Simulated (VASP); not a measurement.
Input of a VASP 6.6.1 run:

INCAR

```
PREC = Accurate
ENCUT = 400
EDIFF = 1E-8
ISMEAR = -1
SIGMA = 0.03
LREAL = False
LASPH = True
NELM = 120
ALGO = Normal
ISIF = 2
LWAVE = False
LCHARG = False
GGA = PE
LEFG = True
ISYM = 0
NBANDS = 11
GGA_COMPAT = False
```

The input KPOINTS:

```
regular mesh
0
Gamma
  13 13 13
```

Contents of POSCAR:

```
Pd
1.0
    2.6260709615      0.0000000000      0.0000000000
    0.0000000000      2.6260709615      0.0000000000
    0.0000000000      0.0000000000      2.5867785394
Pd
1
Direct
    0.0000000000      0.0000000000      0.0000000000
```

Potentials or basis: VASP PAW PBE potentials, release 64 (Pd).

Launch:

```bash
$ cat potpaw_PBE.64/Pd/POTCAR > POTCAR
$ mpirun -np 1 vasp_std > vasp.out
```

(1) Estimate the pressure.

(2) Estimate the band gap on the k mesh.

Answers

(1) -0.7 GPa.

(2) zero (bands 5 and 6 overlap by 1.72 eV).

Caveat: without QUAD_EFG the Cq values of the log hold for a quadrupole moment of 1 mb, not for the nuclei.

The VASP run behind this took 66 s of wall time on one MPI rank of Intel Xeon 8481C. The host was shared, so the time is rough.
